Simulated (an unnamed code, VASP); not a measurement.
HgTe in VASP and in the unnamed code

File INCAR:

```
SYSTEM = HgTe
PREC = Accurate
ENCUT = 520
EDIFF = 1E-6
ISMEAR = 0
SIGMA = 0.15
LREAL = .False.
LASPH = .True.
NELM = 80
ALGO = Normal
ISIF = 2
LWAVE = .False.
LCHARG = .False.
GGA = PE
NBANDS = 26
```

Contents of KPOINTS:

```
Automatic mesh
0
Gamma
  10 10 8
  0 0 0
```

The input POSCAR:

```
HgTe
1.0
    2.9664296394     -3.4783879297     -0.0889928892
    2.9664296394      3.4783879297     -0.0889928892
   -0.1763453052      0.0000000000      5.8781768394
Hg Te
2 2
Direct
    0.3319444959      0.6680555041      0.7500000000
    0.6680555041      0.3319444959      0.2500000000
    0.7707545029      0.2292454971      0.7500000000
    0.2292454971      0.7707545029      0.2500000000
```

Input for the unnamed code:

```yaml
crystal:
  lattice:
    - [2.9664296394, -3.4783879297, -0.0889928892]
    - [2.9664296394, 3.4783879297, -0.0889928892]
    - [-0.1763453052, 0.0, 5.8781768394]
  atoms:
    - { symbol: Hg, position: [0.3319444959, 0.6680555041, 0.75] }
    - { symbol: Hg, position: [0.6680555041, 0.3319444959, 0.25] }
    - { symbol: Te, position: [0.7707545029, 0.2292454971, 0.75] }
    - { symbol: Te, position: [0.2292454971, 0.7707545029, 0.25] }
basis:
  ecutwfc: 420
kpoints:
  mp_grid: { grid: [10, 10, 8] }
hamiltonian:
  xc: pbe
scf:
  occupations: { method: gaussian, width: 0.15 }
output:
  forces: true
  stress: true
  eigenvalues: true
  write_density: true
  write_potential: true
  elf: true
  volumetric_format: npy
```

Change from the starting cell: strain -0.0600 x Voigt [0, 0, 0, 0, 1, 0], atoms carried along.

Alike in both runs: task single point; functional PBE; k mesh 10 × 10 × 8; occupations gaussian, width 0.15 eV; no spin polarisation.

|  | VASP | unnamed code |
| --- | --- | --- |
| version | VASP 6.6.1 | unnamed code |
| potentials or method | VASP PAW PBE potentials, release 64 (Hg, Te), cutoff 520 eV | scalar-relativistic, plane waves, PAW |
| valence electrons in the cell | 36 | 72 |

|  | VASP | unnamed code | unnamed code less VASP |
| --- | --- | --- | --- |
| gap on the k mesh at the Fermi level (eV) | none | none | - |
| pressure (GPa) | 0.1 | 0.0 | -0.07 |
| traceless stress, the component that is largest in VASP (GPa) | 0.84 | 0.85 | +0.010 |

A gap of «none» marks a metal or a gap that the smearing closes. The functional is the same, so the differences come from potentials, cutoffs and numerics. VASP's potentials hold 36 valence electrons a cell and the unnamed code's 72, so a difference there can come from the potentials and not from the codes.

Neither program's run includes spin-orbit coupling.

Run times:

|  | VASP | unnamed code |
| --- | --- | --- |
| wall time | not given | 19 s |
| run on | 1 core | 1 thread |
| processor | Intel Xeon Platinum 8259CL (Skylake/Cascade Lake) | AMD EPYC 9R45 (Zen 5) |
| launch command | `mpirun -np 1 vasp_std > vasp.out` | `dft run input.yaml --threads 1 --pin off --max-ram 2560MiB --backend cpu --events-out ev --progress --plain --runs-dir out` |

Each time is that of a single run on a host shared with other jobs, which can slow it. A time includes anything else that the run computed. The unnamed code was a development build. These times show the scale of the cost.
